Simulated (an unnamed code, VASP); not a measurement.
## Mg in VASP and in the unnamed code

INCAR

```
SYSTEM = Mg
PREC = Accurate
ENCUT = 520
EDIFF = 1E-8
ISMEAR = -1
SIGMA = 0.05
LREAL = .FALSE.
LASPH = .TRUE.
NELM = 60
ALGO = Normal
ISIF = 2
LWAVE = .FALSE.
LCHARG = .FALSE.
GGA = PE
LEFG = .TRUE.
NBANDS = 7
```

Contents of KPOINTS:

```
regular mesh
0
G
  16 16 16
  0 0 0
```

POSCAR

```
Mg
1.0
   -1.4765000000      1.4765000000      1.5060300000
    1.4765000000     -1.4765000000      1.5060300000
    1.4765000000      1.4765000000     -1.5060300000
Mg
1
Direct
    0.0000000000      0.0000000000      0.0000000000
```

Input for the unnamed code:

```yaml
crystal:
  lattice:
    - [-1.4765, 1.4765, 1.50603]
    - [1.4765, -1.4765, 1.50603]
    - [1.4765, 1.4765, -1.50603]
  atoms:
    - { symbol: Mg, position: [0.0, 0.0, 0.0] }
kpoints:
  mp_grid: { grid: [16, 16, 16] }
scf:
  occupations: { method: fermi_dirac, width: 0.05 }
hamiltonian:
  xc: pbe
  pseudopotentials: { kind: paw }
output:
  forces: true
  stress: true
  eigenvalues: true
  efg: { contact_densities: true }
  write_density: true
  write_potential: true
  elf: true
  volumetric_format: npy
```

Change from the starting cell: zz strain of +2 %, PAW files.

Alike in both runs: task electric field gradients; functional PBE; k mesh 16 × 16 × 16; occupations fermi-dirac, width 0.05 eV; no spin polarisation.

```csv
,VASP,unnamed code
version,VASP 6.6.1,unnamed code
potentials or method,"VASP PAW PBE potentials, release 64 (Mg)","PAW with the unnamed code's default frozen-core files, scalar-relativistic"
plane-wave cutoff (eV),520,420
valence electrons in the cell,2,10
```

The unnamed code gave:

- pressure (GPa): 58.2
- traceless stress, the component that is largest in VASP (GPa): -0.98
- size of Vzz on the site where it differs most (V/Å²): 1.3

What did VASP give for the same quantities?

Pressure (GPa): 58.9; traceless stress, the component that is largest in VASP (GPa): -1.00; size of Vzz on the site where it differs most (V/Å²): 1.3.

Both programs put the cell under a high pressure, so it lies far from rest at this level. VASP's potentials hold 2 valence electrons a cell and the unnamed code's 10, so a difference there can come from the potentials and not from the codes.

Cost of the runs:

|  | VASP | unnamed code |
| --- | --- | --- |
| wall time | not given | 3.1 s |
| run on | 1 core | 1 thread |
| processor | Intel Xeon Platinum 8375C (Ice Lake) | Arm Neoverse V2 |
| launch command | `mpirun -np 1 vasp_std > vasp.out` | `dft run input.yaml --threads 1 --pin off --max-ram 3072MiB --backend cpu --events-out ev --progress --plain --runs-dir out` |

Each run was timed once on a shared host, so it is rough. A run may also have computed things that aren't shown. The unnamed code was a development build. These times show the scale of the cost.
